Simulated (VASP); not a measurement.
# LiH3SO5 (Pna2_1) in VASP: electric field gradients with PBE

Aim: the electric field gradients of LiH3SO5 with PBE.

All numbers are computed with VASP 6.6.1; they aren't measurements. Logs are shortened: lines on timing, memory, paths and dates and some standing lists are left out, and cuts for length are marked.

**1. The cell of the first run**

It takes space group Pna2_1 (No. 33, orthorhombic). The conventional cell has a = 8.778 Å, b = 9.130 Å, c = 5.280 Å, α = 90.00°, β = 90.00°, γ = 90.00°. Within 2.5 Å of Li (site symmetry 1) lie 4 O at 1.90 to 1.95 Å. Within 1.1 Å of H (site symmetry 1) lie 1 O at 0.84 Å. Within 1.1 Å of H (site symmetry 1) lie 1 O at 0.83 Å. H (site symmetry 1) has 1 O at 0.84 Å within 1.1 Å. S (site symmetry 1) has 4 O at 1.45 to 1.47 Å within 1.9 Å. Within 2.0 Å of O (site symmetry 1) lie 1 S at 1.46 Å and 1 Li at 1.91 Å. Within 2.0 Å of O (site symmetry 1) lie 1 S at 1.47 Å and 1 Li at 1.90 Å. Within 2.1 Å of O (site symmetry 1) lie 1 S at 1.47 Å and 1 Li at 1.95 Å and 1 H at 2.06 Å.

**2. Electric field gradients, PBE**

Contents of INCAR:

```
SYSTEM = LiH3SO5
PREC     = Accurate       ! precision mode
ENCUT    = 520            ! plane-wave cutoff, eV
EDIFF    = 1E-8           ! SCF threshold, eV
ISMEAR   = -1             ! smearing method
SIGMA    = 0.02           ! smearing width, eV
LREAL    = Auto         
LASPH    = .True.         ! aspherical terms in the spheres
NELM     = 100            ! most SCF steps
ALGO     = Normal         ! electronic algorithm
ISIF     = 2              ! what is computed and relaxed
LWAVE    = .False.        ! write WAVECAR
LCHARG   = .False.        ! write CHGCAR
GGA      = PE             ! functional
LEFG     = .True.       
NBANDS   = 110            ! bands
LUSENCCL = .False.
```

Contents of KPOINTS:

```
regular mesh
0
Gamma
  3 3 5
  0 0 0
```

Contents of POSCAR:

```
LiH3SO5
1.0
    8.7785000000      0.0000000000      0.0000000000
    0.0000000000      9.1297000000      0.0000000000
    0.0000000000      0.0000000000      5.2799000000
Li H S O
4 12 4 20
Direct
    0.8216000000      0.9135000000      0.2950000000
    0.1784000000      0.0865000000      0.7950000000
    0.6784000000      0.4135000000      0.7950000000
    0.3216000000      0.5865000000      0.2950000000
    0.0800000000      0.6680000000      0.8170000000
    0.9200000000      0.3320000000      0.3170000000
    0.4200000000      0.1680000000      0.3170000000
    0.5800000000      0.8320000000      0.8170000000
    0.0040000000      0.8040000000      0.7550000000
    0.9960000000      0.1960000000      0.2550000000
    0.4960000000      0.3040000000      0.2550000000
    0.5040000000      0.6960000000      0.7550000000
    0.9270000000      0.6620000000      0.7420000000
    0.0730000000      0.3380000000      0.2420000000
    0.5730000000      0.1620000000      0.2420000000
    0.4270000000      0.8380000000      0.7420000000
    0.7970000000      0.0835300000      0.7901000000
    0.2030000000      0.9164700000      0.2901000000
    0.7030000000      0.5835300000      0.2901000000
    0.2970000000      0.4164700000      0.7901000000
    0.7289000000      0.2185000000      0.6965000000
    0.2711000000      0.7815000000      0.1965000000
    0.7711000000      0.7185000000      0.1965000000
    0.2289000000      0.2815000000      0.6965000000
    0.7500000000      0.9623000000      0.6246000000
    0.2500000000      0.0377000000      0.1246000000
    0.7500000000      0.4623000000      0.1246000000
    0.2500000000      0.5377000000      0.6246000000
    0.7437000000      0.0546000000      0.0498000000
    0.2563000000      0.9454000000      0.5498000000
    0.7563000000      0.5546000000      0.5498000000
    0.2437000000      0.4454000000      0.0498000000
    0.9616000000      0.0973000000      0.7857000000
    0.0384000000      0.9027000000      0.2857000000
    0.5384000000      0.5973000000      0.2857000000
    0.4616000000      0.4027000000      0.7857000000
    0.9993000000      0.7154000000      0.7885000000
    0.0007000000      0.2846000000      0.2885000000
    0.5007000000      0.2154000000      0.2885000000
    0.4993000000      0.7846000000      0.7885000000
```

Potentials or basis: VASP PAW PBE potentials, release 64 (Li_sv, H, S, O).

The run is started by

```sh
cat potpaw_PBE.64/Li_sv/POTCAR potpaw_PBE.64/H/POTCAR potpaw_PBE.64/S/POTCAR potpaw_PBE.64/O/POTCAR > POTCAR
mpirun -np 1 vasp_std > vasp.out
```

OUTCAR:

```text
SYSTEM = LiH3SO5
   PREC = Accurate
   ENCUT = 520
   EDIFF = 1E-8
   ISMEAR = -1
   LREAL = Auto
   LASPH = .True.
   NELM = 100
   ISIF = 2
   GGA = PE

 ion  position               nearest neighbor table
   1  0.822  0.913  0.295-  25 1.90  34 1.91  23 1.91  29 1.95
   2  0.178  0.087  0.795-  26 1.90  33 1.91  24 1.91  30 1.95
   3  0.678  0.413  0.795-  27 1.90  36 1.91  21 1.91  31 1.95
   4  0.322  0.587  0.295-  28 1.90  35 1.91  22 1.91  32 1.95
   5  0.080  0.668  0.817-  37 0.84
   6  0.920  0.332  0.317-  38 0.84
   7  0.420  0.168  0.317-  39 0.84
   8  0.580  0.832  0.817-  40 0.84
   9  0.004  0.804  0.755-  37 0.83
  10  0.996  0.196  0.255-  38 0.83
  11  0.496  0.304  0.255-  39 0.83
  12  0.504  0.696  0.755-  40 0.83
  13  0.927  0.662  0.742-  37 0.84
  14  0.073  0.338  0.242-  38 0.84
  15  0.573  0.162  0.242-  39 0.84
  16  0.427  0.838  0.742-  40 0.84
  17  0.797  0.084  0.790-  33 1.45  21 1.46  25 1.47  29 1.47
[... 17 lines left out ...]
  35  0.538  0.597  0.286-  19 1.45   4 1.91
  36  0.462  0.403  0.786-  20 1.45   3 1.91
  37  0.999  0.715  0.788-   9 0.83  13 0.84   5 0.84
  38  0.001  0.285  0.288-  10 0.83  14 0.84   6 0.84
  39  0.501  0.215  0.288-  11 0.83  15 0.84   7 0.84
  40  0.499  0.785  0.788-  12 0.83  16 0.84   8 0.84

  LATTYP: Found a simple orthorhombic cell.
 ALAT       =     5.2799000000
 B/A-ratio  =     1.6626261861
 C/A-ratio  =     1.7291425974

  Lattice vectors:

 A1 = (   0.0000000000,   0.0000000000,   5.2799000000)
 A2 = (   8.7785000000,   0.0000000000,   0.0000000000)
 A3 = (   0.0000000000,   9.1297000000,   0.0000000000)

Analysis of symmetry for initial positions (statically):
=====================================================================
 Subroutine PRICEL returns:
 Original cell was already a primitive cell.

 Routine SETGRP: Setting up the symmetry group for a
 simple orthorhombic supercell.

 Subroutine GETGRP returns: Found  4 space group operations
 (whereof  1 operations were pure point group operations)
 out of a pool of  8 trial point group operations.

The static configuration has the point symmetry C_1 .
 The point group associated with its full space group is C_2v.

Analysis of symmetry for dynamics (positions and initial velocities):
=====================================================================
 Subroutine PRICEL returns:
 Original cell was already a primitive cell.

 Routine SETGRP: Setting up the symmetry group for a
 simple orthorhombic supercell.

 Subroutine GETGRP returns: Found  4 space group operations
 (whereof  1 operations were pure point group operations)
 out of a pool of  8 trial point group operations.

The dynamic configuration has the point symmetry C_1 .
 The point group associated with its full space group is C_2v.

 Subroutine INISYM returns: Found  4 space group operations
 (whereof  1 operations are pure point group operations),
 and found     1 'primitive' translations

----------------------------------------------------------------------------------------

                                     Primitive cell

  volume of cell :     423.1580

  direct lattice vectors                    reciprocal lattice vectors
     8.778500000  0.000000000  0.000000000     0.113914678  0.000000000  0.000000000
     0.000000000  9.129700000  0.000000000     0.000000000  0.109532624  0.000000000
     0.000000000  0.000000000  5.279900000     0.000000000  0.000000000  0.189397526

  length of vectors
     8.778500000  9.129700000  5.279900000     0.113914678  0.109532624  0.189397526

  position of ions in fractional coordinates (direct lattice)
     0.821600000  0.913500000  0.295000000
     0.178400000  0.086500000  0.795000000
     0.678400000  0.413500000  0.795000000
[... 140 lines left out ...]
   LREAL  =      T    real-space projection
   EDIFFG = 0.1E-06   stopping-criterion for IOM
   NSW    =      0    number of steps for IOM
   IBRION =     -1    ionic relax: 0-MD 1-quasi-New 2-CG
   NFREE  =      0    steps in history (QN), initial steepest desc. (CG)
   ISIF   =      2    stress and relaxation
   ISYM   =      2    0-nonsym 1-usesym 2-fastsym
   POTIM  = 0.5000    time-step for ionic-motion
   TEBEG  =    0.0;   TEEND  =   0.0 temperature during run
   PSTRESS=    0.0 pullay stress
   NELECT =     168.0000    total number of electrons
   NUPDOWN=      -1.0000    fix difference up-down
   EMIN   =  10.00;   EMAX   =-10.00  energy-range for DOS
   EFERMI =   0.00;   METHOD = LEGACY
   ISMEAR =    -1;   SIGMA  =   0.02  broadening in eV -4-tet -1-fermi 0-gaus
   EFERMI_NEDOS =   21; number of points for ismear=-14 and -15
   IALGO  =     38    algorithm
   IMIX   =      4    mixing-type and parameters
     AMIX     =   0.40;   BMIX     =  1.00
     AMIX_MAG =   1.60;   BMIX_MAG =  1.00
  volume/ion in A,a.u.               =      10.58        71.39
  Fermi-wavevector in a.u.,A,eV,Ry     =   1.203216  2.273749 19.697559  1.447730
  Thomas-Fermi vector in A             =   2.338976
   LORBIT       =      0    0 simple, 1 ext, 2 COOP (PROOUT), +10 PAW based schemes
   GGA     = PE    functional components
   LHFCALC =     F    Hartree Fock is set to
   AEXX    =    0.0000 exact exchange contribution
   IVDW    =     0    specifies the selected vdW correction
   LEPSILON=     F    determine dielectric tensor
   LRPA    =     F    only Hartree local field effects (RPA)
 non-spin polarized calculation
  energy-cutoff  :      520.00
  volume of cell :      423.16
 maximum number of plane-waves:     11418
 NGX is ok and might be reduce to    70

 number of electron     167.9999987 magnetization

 Free energy of the ion-electron system (eV)
  ---------------------------------------------------
  ext. energy  EPLUGINS =         0.00000000
  ---------------------------------------------------
  free energy    TOTEN  =      -206.55562849 eV

  energy without entropy =     -206.55562849  energy(sigma->0) =     -206.55562849

 E-fermi :   0.4304     XC(G=0):  -8.2555

 val. band max:       -0.0085104114   @ k =   0.0000   0.0000   0.0000
 cond. band min:       4.6293960192   @ k =   0.0000   0.0000   0.0000
 fundamental gap:      4.6379064307
 Fermi energy:         0.4304071273

 k-point     1 :       0.0000    0.0000    0.0000
  band No.  band energies     occupation
      1     -42.3944      2.00000
      2     -42.3943      2.00000
      3     -42.3943      2.00000
      4     -42.3942      2.00000
      5     -26.0533      2.00000
      6     -26.0495      2.00000
[... 1177 lines left out ...]
     95       8.7105      0.00000
     96       8.7859      0.00000
 [bands above 96 left out]

------------------------ aborting loop because EDIFF is reached ----------------------------------------

  FORCE on cell =-STRESS in cart. coord.  units (eV):
  Direction    XX          YY          ZZ          XY          YZ          ZX
  --------------------------------------------------------------------------------------
  -------------------------------------------------------------------------------------
  Total       61.9957853     72.4358150     15.8100898      0.0000000      0.0000000      0.0000000
  in kB      234.7308818    274.2593332     59.8607840      0.0000000      0.0000000      0.0000000
  external PRESSURE =     189.6169997 kB  Pullay stress =       0.0000000 kB

 VOLUME and BASIS-vectors are now :
 -----------------------------------------------------------------------------
  energy-cutoff  :      520.00
  volume of cell :      423.16
      direct lattice vectors                 reciprocal lattice vectors
     8.778500000  0.000000000  0.000000000     0.113914678  0.000000000  0.000000000
     0.000000000  9.129700000  0.000000000     0.000000000  0.109532624  0.000000000
     0.000000000  0.000000000  5.279900000     0.000000000  0.000000000  0.189397526

 POSITION                                       TOTAL-FORCE (eV/Angst)
 -----------------------------------------------------------------------------------
      7.21242      8.33998      1.55757         0.064659     -0.186626     -0.142859
      1.56608      0.78972      4.19752        -0.064659      0.186626     -0.142859
      5.95533      3.77513      4.19752        -0.064659     -0.186626     -0.142859
      2.82317      5.35457      1.55757         0.064659      0.186626     -0.142859
      0.70228      6.09864      4.31368         9.746486     -5.352607      1.885216
      8.07622      3.03106      1.67373        -9.746486      5.352607      1.885216
[... 32 lines left out ...]
      4.39539      1.96654      1.52325         0.483324     -0.642093      4.350926
      4.38311      7.16316      4.16320        -0.483324      0.642093      4.350926
 -----------------------------------------------------------------------------------
    total drift:                               -0.000000      0.000000     -0.002698

  FREE ENERGIE OF THE ION-ELECTRON SYSTEM (eV)
  ---------------------------------------------------
  free  energy   TOTEN  =      -206.5556284945 eV

  energy  without entropy=     -206.5556284944  energy(sigma->0) =     -206.55562849

 Electric field gradients (V/A^2)
---------------------------------------------------------------------
 ion       V_xx      V_yy      V_zz      V_xy      V_xz      V_yz
---------------------------------------------------------------------
   1       0.237    -0.152    -0.085     0.096    -0.015    -0.015
   2       0.237    -0.152    -0.085     0.096     0.015     0.015
   3       0.237    -0.152    -0.085    -0.096     0.015    -0.015
   4       0.237    -0.152    -0.085    -0.096    -0.015     0.015
   5      54.448    -6.507   -47.941   -57.637    23.670   -13.767
   6      54.448    -6.507   -47.941   -57.637   -23.670    13.767
[... 32 lines left out ...]
  39      60.381    96.966  -157.347    -8.072   -73.223   -27.906
  40      60.381    96.966  -157.347    -8.072    73.223    27.906
---------------------------------------------------------------------

 Electric field gradients after diagonalization (V/A^2)
 (convention: |V_zz| > |V_xx| > |V_yy|)
----------------------------------------------------------------------
 ion       V_xx      V_yy      V_zz     asymmetry (V_yy - V_xx)/ V_zz
----------------------------------------------------------------------
   1      -0.176    -0.085     0.261       0.349
   2      -0.176    -0.085     0.261       0.349
   3      -0.176    -0.085     0.261       0.349
   4      -0.176    -0.085     0.261       0.349
   5     -53.221   -41.214    94.435       0.127
   6     -53.221   -41.214    94.435       0.127
[... 32 lines left out ...]
  39      99.993    82.705  -182.698       0.095
  40      99.993    82.705  -182.698       0.095
----------------------------------------------------------------------

           NMR quadrupolar parameters

 Cq : quadrupolar parameter    Cq=e*Q*V_zz/h
 eta: asymmetry parameters     (V_yy - V_xx)/ V_zz
 Q  : nuclear electric quadrupole moment in mb (millibarn)
----------------------------------------------------------------------
 ion       Cq(MHz)       eta       Q (mb)
----------------------------------------------------------------------
   1       0.001       0.349       1.000
   2       0.001       0.349       1.000
   3       0.001       0.349       1.000
   4       0.001       0.349       1.000
   5       0.228       0.127       1.000
   6       0.228       0.127       1.000
[... 32 lines left out ...]
  39      -0.442       0.095       1.000
  40      -0.442       0.095       1.000
----------------------------------------------------------------------
```

Wall time 3.2 min (1 × NVIDIA H100 80GB with 1 thread of AMD EPYC 7R13 (Zen 3), shared host); peak memory 1.7 GiB.

What came out:

* Free energy: -206.5556 eV
* Largest force: 12.673 eV/Å
* Band gap on the k mesh: 4.64 eV
* Largest electric field gradient by atom: Li +0.3; H +94.4, +106.0, +98.0 (each value once); S -8.8; O +123.6, +122.3, +125.8, +119.9, -182.7 (each value once) V/Å²

Forces in eV/Å, atoms in the order of the input:
```
Li    0.065  -0.187  -0.143
Li   -0.065   0.187  -0.143
Li   -0.065  -0.187  -0.143
Li    0.065   0.187  -0.143
H     9.746  -5.353   1.885
H    -9.746   5.353   1.885
H    -9.746  -5.353   1.885
H     9.746   5.353   1.885
H     0.413  12.347  -2.826
H    -0.413 -12.347  -2.826
H    -0.413  12.347  -2.826
H     0.413 -12.347  -2.826
H    -9.703  -6.462  -3.839
H     9.703   6.462  -3.839
H     9.703  -6.462  -3.839
H    -9.703   6.462  -3.839
S    -0.134   0.705  -0.332
S     0.134  -0.705  -0.332
S     0.134   0.705  -0.332
S    -0.134  -0.705  -0.332
O    -0.542   1.177  -0.498
O     0.542  -1.177  -0.498
O     0.542   1.177  -0.498
O    -0.542  -1.177  -0.498
O    -0.690  -1.589  -0.507
O     0.690   1.589  -0.507
O     0.690  -1.589  -0.507
O    -0.690   1.589  -0.507
O    -0.709  -0.211   1.658
O     0.709   0.211   1.658
O     0.709  -0.211   1.658
O    -0.709   0.211   1.658
O     1.689  -0.221   0.252
O    -1.689   0.221   0.252
O    -1.689  -0.221   0.252
O     1.689   0.221   0.252
O    -0.483  -0.642   4.351
O     0.483   0.642   4.351
O     0.483  -0.642   4.351
O    -0.483   0.642   4.351
```

Levels at points of the mesh, in eV from the valence-band top:
| k point | band 80 | band 81 | band 82 | band 83 | band 84 | band 85 | band 86 | band 87 | band 88 | band 89 |
| --- | --- | --- | --- | --- | --- | --- | --- | --- | --- | --- |
| (0.00, 0.00, 0.00) | -0.34 | -0.23 | -0.21 | -0.08 | 0.00 | 4.64 | 6.30 | 6.69 | 7.06 | 7.11 |

Electric field gradients, principal values (V/Å²):
| atom | least | middle | greatest (by size) |
| --- | --- | --- | --- |
| 1 Li | -0.085 | -0.176 | 0.261 |
| 2 Li | -0.085 | -0.176 | 0.261 |
| 3 Li | -0.085 | -0.176 | 0.261 |
| 4 Li | -0.085 | -0.176 | 0.261 |
| 5 H | -41.214 | -53.221 | 94.435 |
| 6 H | -41.214 | -53.221 | 94.435 |
| 7 H | -41.214 | -53.221 | 94.435 |
| 8 H | -41.214 | -53.221 | 94.435 |
| 9 H | -47.345 | -58.698 | 106.043 |
| 10 H | -47.345 | -58.698 | 106.043 |
| 11 H | -47.345 | -58.698 | 106.043 |
| 12 H | -47.345 | -58.698 | 106.043 |
| 13 H | -43.109 | -54.859 | 97.968 |
| 14 H | -43.109 | -54.859 | 97.968 |
| 15 H | -43.109 | -54.859 | 97.968 |
| 16 H | -43.109 | -54.859 | 97.968 |
| 17 S | 0.623 | 8.139 | -8.762 |
| 18 S | 0.623 | 8.139 | -8.762 |
| 19 S | 0.623 | 8.139 | -8.762 |
| 20 S | 0.623 | 8.139 | -8.762 |
| 21 O | -56.805 | -66.789 | 123.594 |
| 22 O | -56.805 | -66.789 | 123.594 |
| 23 O | -56.805 | -66.789 | 123.594 |
| 24 O | -56.805 | -66.789 | 123.594 |
| 25 O | -56.159 | -66.164 | 122.323 |
| 26 O | -56.159 | -66.164 | 122.323 |
| 27 O | -56.159 | -66.164 | 122.323 |
| 28 O | -56.159 | -66.164 | 122.323 |
| 29 O | -61.438 | -64.369 | 125.807 |
| 30 O | -61.438 | -64.369 | 125.807 |
| 31 O | -61.438 | -64.369 | 125.807 |
| 32 O | -61.438 | -64.369 | 125.807 |
| 33 O | -57.304 | -62.582 | 119.886 |
| 34 O | -57.304 | -62.582 | 119.886 |
| 35 O | -57.304 | -62.582 | 119.886 |
| 36 O | -57.304 | -62.582 | 119.886 |
| 37 O | 82.705 | 99.993 | -182.698 |
| 38 O | 82.705 | 99.993 | -182.698 |
| 39 O | 82.705 | 99.993 | -182.698 |
| 40 O | 82.705 | 99.993 | -182.698 |

Caveat: the cutoff is under 1.25 times the usual one of these potentials, so pressure, stress and relaxed cells hold a basis-set (Pulay) error; without QUAD_EFG the Cq values of the log hold for a quadrupole moment of 1 mb, not for the nuclei; forces of over 1 eV/Å act on the atoms, so gaps and moduli don't describe the material at rest. PBE gaps usually lie below the measured ones, often by a third to a half.
